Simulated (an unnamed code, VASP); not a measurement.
**One calculation of Ta2SiC, two programs**

INCAR

```
  ALGO = Normal
  EDIFF = 1E-6
  EDIFFG = -0.04
  ENCUT = 600
  GGA = PE
  IBRION = 2
  ISIF = 3
  ISMEAR = 0
  LASPH = T
  LCHARG = F
  LREAL = F
  LWAVE = F
  NELM = 80
  NSW = 90
  PREC = Accurate
  SIGMA = 0.1
```

File KPOINTS:

```
k-points
0
Gamma
  6 6 2
```

File POSCAR:

```
Ta2SiC
1.0
    2.6002437000      0.0000000000      0.0000000000
    0.0000000000      2.6002437000      0.0000000000
    0.0000000000      0.0000000000      7.9320705400
Ta Si C
2 1 1
Direct
    0.0000000000      0.0000000000      0.7556682700
    0.0000000000      0.0000000000      0.2443317300
    0.0000000000      0.0000000000      0.5000000000
    0.0000000000      0.0000000000      0.0000000000
```

Input for the unnamed code:

```yaml
crystal:
  lattice:
    - [2.6002437, 0.0, 0.0]
    - [0.0, 2.6002437, 0.0]
    - [0.0, 0.0, 7.93207054]
  atoms:
    - { symbol: Ta, position: [0.0, 0.0, 0.75566827] }
    - { symbol: Ta, position: [0.0, 0.0, 0.24433173] }
    - { symbol: Si, position: [0.0, 0.0, 0.5] }
    - { symbol: C, position: [0.0, 0.0, 0.0] }
basis:
  ecutwfc: 420
kpoints:
  mp_grid: { grid: [6, 6, 2] }
hamiltonian:
  xc: pbe
scf:
  occupations: { method: gaussian, width: 0.1 }
  lower_state_search: "off"
output:
  forces: true
  stress: true
  eigenvalues: true
relax:
  adjacent_minimum: "off"
  f_tol: 0.04
  max_steps: 70
  cell: { stress_tol: 0.4 }
```

Alike in both runs: task relaxation of cell and atoms; functional PBE; k mesh 6 × 6 × 2; occupations gaussian, width 0.1 eV; no spin polarisation.

|  | VASP | unnamed code |
| --- | --- | --- |
| version | VASP 6.6.1 | unnamed code |
| potentials or method | VASP PAW PBE potentials, release 64 (Ta_pv, Si, C), cutoff 600 eV | scalar-relativistic, plane waves, PAW |
| valence electrons in the cell | 30 | 34 |

|  | VASP | unnamed code | unnamed code less VASP |
| --- | --- | --- | --- |
| gap on the k mesh at the Fermi level, each at its own relaxed structure (eV) | none | none | - |
| relaxed volume (Å³/atom) | 17.54 | 17.54 | -0.003 |
| relaxed length of the cell vector where the two differ most in proportion (Å) | 9.481 | 9.480 | -0.0012 |

A gap of «none» marks a metal or a gap that the smearing closes. VASP's potentials hold 30 valence electrons a cell and the unnamed code's 34, so a difference there can come from the potentials and not from the codes.

The k mesh is coarse, so the values compare programs but aren't converged. Spin-orbit coupling is off throughout. Noted on VASP's run: the volume moved by over 15 %.

How long it took:

- unnamed code: 19 s of wall time on 1 thread of an Intel Xeon Platinum 8488C (Sapphire Rapids), started by `dft run input.yaml --threads 1 --pin off --max-ram 2048MiB --backend cpu --events-out ev --progress --plain --runs-dir out`.

Each time is that of a single run on a shared host, so it is rough. The unnamed code's time covers its whole relaxation, of 11 steps. The unnamed code was a development build. These times show the scale of the cost.
